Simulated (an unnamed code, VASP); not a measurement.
## One calculation of Ge, two programs

```
Ge
1.0
     2.67726    0.00702    0.01059
     0.01141    4.00516    0.09018
     0.04167    0.22640   12.33001
Ge
6
Direct
  0.99831 0.98805 0.14420
  0.99800 0.98221 0.64435
  0.00166 0.01196 0.35580
  0.00201 0.01778 0.85565
  0.99932 0.49673 0.50005
  0.00070 0.50328 0.99995
```

Change from the starting cell: cell x2, atoms moved at random (sigma 0.1 Å) and cell strained at random (1.5 %), then relaxed without symmetry.

Alike in both runs: functional PBE; k mesh 8 × 6 × 2; occupations gaussian, width 0.2 eV; no spin polarisation.

The unnamed code relaxed the structure, and its values are those at the end. VASP's run is a single point on that final structure, the one shown.

|  | VASP | unnamed code |
| --- | --- | --- |
| version | VASP 6.6.1 | unnamed code |
| potentials or method | VASP PAW PBE potentials, release 64 (Ge_d) | scalar-relativistic, plane waves, PAW |
| plane-wave cutoff (eV) | 520 | 420 |
| valence electrons in the cell | 84 | 84 |

```csv
,VASP,unnamed code,unnamed code less VASP
gap on the k mesh at the Fermi level (eV),none,none,-
pressure (GPa),0.0,0.0,+0.01
rms of the force components (eV/Å),0.008,0.007,-0.0011
```

A gap of «none» marks a metal or a gap that the smearing closes.

Cost of the runs:

- unnamed code: 192 s of wall time on 1 thread of an Arm Neoverse V2, started by `dft run input.yaml --threads 1 --pin off --max-ram 2560MiB --backend cpu --events-out ev --progress --plain --runs-dir out`.

Each run was timed once on a shared host, so it is rough. The unnamed code's time covers its whole relaxation, of 6 steps. The unnamed code was a development build.
